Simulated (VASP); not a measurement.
# GaN (P6_3mc) in VASP: single point with PBE

Aim: the single point of GaN with PBE.

Everything below comes from runs of VASP 6.6.1. Logs are shortened: lines on timing, memory, paths and dates and some standing lists are left out, and cuts for length are marked.

## Step 1: The cell of the first run

Symmetry: P6_3mc, No. 186, hexagonal system. Conventional cell: a = 3.219 Å, b = 3.219 Å, c = 5.244 Å, α = 90.00°, β = 90.00°, γ = 120.00°. Ga (site symmetry 3m) has 4 N at 1.97 to 1.98 Å within 2.6 Å. Within 2.6 Å of N (site symmetry 3m) lie 4 Ga at 1.97 to 1.98 Å.

## Step 2: Single point, PBE

Input file INCAR:

```
PREC = Accurate
ENCUT = 600
EDIFF = 1E-6
ISMEAR = 0
SIGMA = 0.01
LREAL = False
LASPH = True
NELM = 120
ALGO = Normal
ISIF = 2
LWAVE = False
LCHARG = False
GGA = PE
NBANDS = 26
GGA_COMPAT = False
```

Input file KPOINTS:

```
regular mesh
0
Gamma
  10 10 6
```

Input file POSCAR:

```
GaN
1.0
    3.2186213468      0.0000000000      0.0000000000
   -1.6093106734      2.7874078515      0.0000000000
    0.0000000000      0.0000000000      5.2435339677
Ga N
2 2
Direct
    0.6666666667      0.3333333333      0.4991368635
    0.3333333333      0.6666666667      0.9991368635
    0.6666666667      0.3333333333      0.8758631365
    0.3333333333      0.6666666667      0.3758631365
```

Potentials or basis: VASP PAW PBE potentials, release 64 (Ga_d, N).

On the command line:

```console
> cat potpaw_PBE.64/Ga_d/POTCAR potpaw_PBE.64/N/POTCAR > POTCAR
> mpirun -np 1 vasp_std > vasp.out
```

OUTCAR:

```text
PREC = Accurate
   ENCUT = 600
   EDIFF = 1E-6
   ISMEAR = 0
   LREAL = False
   LASPH = True
   NELM = 120
   ISIF = 2
   GGA = PE

 ion  position               nearest neighbor table
   1  0.667  0.333  0.499-   4 1.97   4 1.97   4 1.97   3 1.98
   2  0.333  0.667  0.999-   3 1.97   3 1.97   3 1.97   4 1.98
   3  0.667  0.333  0.876-   2 1.97   2 1.97   2 1.97   1 1.98
   4  0.333  0.667  0.376-   1 1.97   1 1.97   1 1.97   2 1.98

  LATTYP: Found a hexagonal cell.
 ALAT       =     3.2186213468
 C/A-ratio  =     1.6291242127

  Lattice vectors:

 A1 = (   3.2186213468,   0.0000000000,   0.0000000000)
 A2 = (  -1.6093106734,   2.7874078515,   0.0000000000)
 A3 = (   0.0000000000,   0.0000000000,   5.2435339677)

Analysis of symmetry for initial positions (statically):
=====================================================================
 Subroutine PRICEL returns:
 Original cell was already a primitive cell.

 Routine SETGRP: Setting up the symmetry group for a
 hexagonal supercell.

 Subroutine GETGRP returns: Found 12 space group operations
 (whereof  6 operations were pure point group operations)
 out of a pool of 24 trial point group operations.

The static configuration has the point symmetry C_3v.
 The point group associated with its full space group is C_6v.

Analysis of symmetry for dynamics (positions and initial velocities):
=====================================================================
 Subroutine PRICEL returns:
 Original cell was already a primitive cell.

 Routine SETGRP: Setting up the symmetry group for a
 hexagonal supercell.

 Subroutine GETGRP returns: Found 12 space group operations
 (whereof  6 operations were pure point group operations)
 out of a pool of 24 trial point group operations.

The dynamic configuration has the point symmetry C_3v.
 The point group associated with its full space group is C_6v.

 Subroutine INISYM returns: Found 12 space group operations
 (whereof  6 operations are pure point group operations),
 and found     1 'primitive' translations

----------------------------------------------------------------------------------------

                                     Primitive cell

  volume of cell :      47.0429

  direct lattice vectors                    reciprocal lattice vectors
     3.218621347  0.000000000  0.000000000     0.310692030  0.179378127  0.000000000
    -1.609310673  2.787407851  0.000000000     0.000000000  0.358756254  0.000000000
     0.000000000  0.000000000  5.243533968     0.000000000  0.000000000  0.190711075

  length of vectors
     3.218621347  3.218621347  5.243533968     0.358756254  0.358756254  0.190711075

  position of ions in fractional coordinates (direct lattice)
     0.666666667  0.333333333  0.499136863
     0.333333333  0.666666667  0.999136863
     0.666666667  0.333333333  0.875863137
     0.333333333  0.666666667  0.375863137

  ion indices of the primitive-cell ions
   primitive index   ion index
                 1           1
                 2           2
                 3           3
                 4           4

----------------------------------------------------------------------------------------

 KPOINTS: regular mesh

Automatic generation of k-mesh.
 Grid dimensions read from file:
 generate k-points for:   10   10    6

 Generating k-lattice:

  Cartesian coordinates                     Fractional coordinates (reciprocal lattice)
     0.031069203  0.017937813  0.000000000     0.100000000  0.000000000  0.000000000
     0.000000000  0.035875625  0.000000000     0.000000000  0.100000000  0.000000000
     0.000000000  0.000000000  0.031785179     0.000000000  0.000000000  0.166666667

  Length of vectors
     0.035875625  0.035875625  0.031785179

  Shift w.r.t. Gamma in fractional coordinates (k-lattice)
     0.000000000  0.000000000  0.000000000

 Subroutine IBZKPT returns following result:
 ===========================================

 Found     56 irreducible k-points:

 Following reciprocal coordinates:
            Coordinates               Weight
  0.000000  0.000000  0.000000      1.000000
  0.100000  0.000000  0.000000      6.000000
  0.200000  0.000000  0.000000      6.000000
  0.300000 -0.000000  0.000000      6.000000
  0.400000 -0.000000  0.000000      6.000000
  0.500000 -0.000000  0.000000      3.000000
[... 16 lines left out ...]
  0.300000  0.100000  0.166667     24.000000
  0.400000  0.100000  0.166667     24.000000
 [... further k-points ...]
   k-points           NKPTS =     56   k-points in BZ     NKDIM =     56   number of bands    NBANDS=     26
   number of dos      NEDOS =    301   number of ions     NIONS =      4
   total plane-waves  NPLWV =  32928
   dimension x,y,z NGX =    28 NGY =   28 NGZ =   42
   dimension x,y,z NGXF=    56 NGYF=   56 NGZF=   84
   ions per type =               2   2
   NGX,Y,Z   is equivalent  to a cutoff of  14.46, 14.46, 13.32 a.u.
   NGXF,Y,Z  is equivalent  to a cutoff of  28.92, 28.92, 26.63 a.u.
 SYSTEM =  unknown system
   PREC   = accura    normal or accurate (medium, high low for compatibility)
   ISTART =      0    job   : 0-new  1-cont  2-samecut
   ICHARG =      2    charge: 1-file 2-atom 10-const
   ISPIN  =      1    spin polarized calculation?
   LNONCOLLINEAR =      F non collinear calculations
   LSORBIT =      F    spin-orbit coupling
   LASPH  =      T    aspherical Exc in radial PAW
   ENCUT  =  600.0 eV  44.10 Ry    6.64 a.u.   6.43  6.43 10.47*2*pi/ulx,y,z
   NELM   =    120;   NELMIN=  2; NELMDL= -5     # of ELM steps
   EDIFF  = 0.1E-05   stopping-criterion for ELM
   LREAL  =      F    real-space projection
   EDIFFG = 0.1E-04   stopping-criterion for IOM
   NSW    =      0    number of steps for IOM
   IBRION =     -1    ionic relax: 0-MD 1-quasi-New 2-CG
   NFREE  =      0    steps in history (QN), initial steepest desc. (CG)
   ISIF   =      2    stress and relaxation
   ISYM   =      2    0-nonsym 1-usesym 2-fastsym
   POTIM  = 0.5000    time-step for ionic-motion
   TEBEG  =    0.0;   TEEND  =   0.0 temperature during run
   PSTRESS=    0.0 pullay stress
   NELECT =      36.0000    total number of electrons
   NUPDOWN=      -1.0000    fix difference up-down
   EMIN   =  10.00;   EMAX   =-10.00  energy-range for DOS
   EFERMI =   0.00;   METHOD = LEGACY
   ISMEAR =     0;   SIGMA  =   0.01  broadening in eV -4-tet -1-fermi 0-gaus
   EFERMI_NEDOS =   21; number of points for ismear=-14 and -15
   IALGO  =     38    algorithm
   IMIX   =      4    mixing-type and parameters
     AMIX     =   0.40;   BMIX     =  1.00
     AMIX_MAG =   1.60;   BMIX_MAG =  1.00
  volume/ion in A,a.u.               =      11.76        79.37
  Fermi-wavevector in a.u.,A,eV,Ry     =   1.497422  2.829717 30.507966  2.242272
  Thomas-Fermi vector in A             =   2.609312
   LORBIT       =      0    0 simple, 1 ext, 2 COOP (PROOUT), +10 PAW based schemes
   GGA     = PE    functional components
   LHFCALC =     F    Hartree Fock is set to
   AEXX    =    0.0000 exact exchange contribution
   IVDW    =     0    specifies the selected vdW correction
   LEPSILON=     F    determine dielectric tensor
   LRPA    =     F    only Hartree local field effects (RPA)
 non-spin polarized calculation
 Gauss-broadening in eV      SIGMA  =   0.01
  energy-cutoff  :      600.00
  volume of cell :       47.04
 maximum number of plane-waves:      1592
 NGX is ok and might be reduce to    28

 number of electron      36.0000002 magnetization

 Free energy of the ion-electron system (eV)
  ---------------------------------------------------
  ext. energy  EPLUGINS =         0.00000000
  ---------------------------------------------------
  free energy    TOTEN  =       -24.33078702 eV

  energy without entropy =      -24.33078702  energy(sigma->0) =      -24.33078702

 E-fermi :   5.0820     XC(G=0): -11.5138

 val. band max:        5.0060234587   @ k =   0.0000   0.0000   0.0000
 cond. band min:       6.7206674267   @ k =   0.0000   0.0000   0.0000
 fundamental gap:      1.7146439680
 Fermi energy:         5.0820369954

 k-point     1 :       0.0000    0.0000    0.0000
  band No.  band energies     occupation
      1     -10.7279      2.00000
      2      -9.9053      2.00000
      3      -8.4144      2.00000
      4      -8.4000      2.00000
      5      -8.4000      2.00000
      6      -8.3442      2.00000
[... 18 lines left out ...]
     25      16.4925      0.00000
     26      16.4925      0.00000

 k-point     2 :       0.1000    0.0000    0.0000
  band No.  band energies     occupation
      1     -10.6363      2.00000
      2      -9.8832      2.00000
      3      -8.4051      2.00000
      4      -8.3869      2.00000
      5      -8.3666      2.00000
      6      -8.3334      2.00000
[... 18 lines left out ...]
     25      16.0684      0.00000
     26      16.7014      0.00000

 k-point     3 :       0.2000    0.0000    0.0000
  band No.  band energies     occupation
      1     -10.4017      2.00000
      2      -9.8339      2.00000
      3      -8.3762      2.00000
      4      -8.3584      2.00000
      5      -8.3072      2.00000
      6      -8.2796      2.00000
[... 18 lines left out ...]
     25      16.2489      0.00000
     26      17.1632      0.00000

 k-point     4 :       0.3000   -0.0000    0.0000
  band No.  band energies     occupation
      1     -10.1391      2.00000
      2      -9.7898      2.00000
      3      -8.3541      2.00000
      4      -8.3377      2.00000
      5      -8.2655      2.00000
      6      -8.2229      2.00000
[... 18 lines left out ...]
     25      16.3148      0.00000
     26      17.7599      0.00000

 k-point     5 :       0.4000   -0.0000    0.0000
  band No.  band energies     occupation
      1      -9.9666      2.00000
      2      -9.7665      2.00000
      3      -8.3502      2.00000
      4      -8.3324      2.00000
      5      -8.2487      2.00000
      6      -8.2011      2.00000
[... 18 lines left out ...]
     25      16.9195      0.00000
     26      17.9868      0.00000

 k-point     6 :       0.5000   -0.0000    0.0000
  band No.  band energies     occupation
      1      -9.9125      2.00000
      2      -9.7604      2.00000
      3      -8.3528      2.00000
      4      -8.3325      2.00000
      5      -8.2434      2.00000
      6      -8.2044      2.00000
[... 427 lines left out ...]
 k-point    21 :       0.1000    0.1000    0.1667
  band No.  band energies     occupation
      1     -10.4089      2.00000
      2      -9.8640      2.00000
      3      -8.3792      2.00000
      4      -8.3646      2.00000
      5      -8.3213      2.00000
      6      -8.3136      2.00000
[... 18 lines left out ...]
     25      15.6578      0.00000
     26      16.8521      0.00000

 k-point    22 :       0.2000    0.1000    0.1667
  band No.  band energies     occupation
      1     -10.1759      2.00000
      2      -9.8111      2.00000
      3      -8.3519      2.00000
      4      -8.3446      2.00000
      5      -8.2898      2.00000
      6      -8.2649      2.00000
[... 18 lines left out ...]
     25      15.8992      0.00000
     26      17.4247      0.00000

 k-point    23 :       0.3000    0.1000    0.1667
  band No.  band energies     occupation
      1      -9.9815      2.00000
      2      -9.7747      2.00000
      3      -8.3460      2.00000
      4      -8.3318      2.00000
      5      -8.2614      2.00000
      6      -8.2138      2.00000
[... 18 lines left out ...]
     25      16.1913      0.00000
     26      17.8160      0.00000

 k-point    24 :       0.4000    0.1000    0.1667
  band No.  band energies     occupation
      1      -9.8857      2.00000
      2      -9.7602      2.00000
      3      -8.3530      2.00000
      4      -8.3256      2.00000
      5      -8.2476      2.00000
      6      -8.2121      2.00000
[... 18 lines left out ...]
     25      16.8100      0.00000
     26      18.0801      0.00000

 [... further k-points ...]
[... 5 lines left out ...]
  --------------------------------------------------------------------------------------
  -------------------------------------------------------------------------------------
  Total       -0.0140121     -0.0140121     -0.0037124      0.0000000      0.0000000      0.0000000
  in kB       -0.4772206     -0.4772206     -0.1264358      0.0000000      0.0000000      0.0000000
  external PRESSURE =      -0.3602924 kB  Pullay stress =       0.0000000 kB

 VOLUME and BASIS-vectors are now :
 -----------------------------------------------------------------------------
  energy-cutoff  :      600.00
  volume of cell :       47.04
      direct lattice vectors                 reciprocal lattice vectors
     3.218621347  0.000000000  0.000000000     0.310692030  0.179378127  0.000000000
    -1.609310673  2.787407851  0.000000000     0.000000000  0.358756254  0.000000000
     0.000000000  0.000000000  5.243533968     0.000000000  0.000000000  0.190711075

 POSITION                                       TOTAL-FORCE (eV/Angst)
 -----------------------------------------------------------------------------------
      1.60931      0.92914      2.61724         0.000000      0.000000     -0.000185
     -0.00000      1.85827      5.23901        -0.000000     -0.000000     -0.000185
      1.60931      0.92914      4.59262         0.000000     -0.000000      0.000185
     -0.00000      1.85827      1.97085        -0.000000      0.000000      0.000185
 -----------------------------------------------------------------------------------
    total drift:                                0.000000      0.000001      0.000264

  FREE ENERGIE OF THE ION-ELECTRON SYSTEM (eV)
  ---------------------------------------------------
  free  energy   TOTEN  =       -24.3307870179 eV

  energy  without entropy=      -24.3307870179  energy(sigma->0) =      -24.33078702
```

Run time: 1.9 min. Hardware: 1 thread of Intel Xeon 8481C, shared host; peak memory 0.22 GiB.

Results:

| Item | Value |
| --- | --- |
| Free energy | -24.3308 eV |
| Pressure | 0.0 GPa |
| Band gap on the k mesh | 1.71 eV |
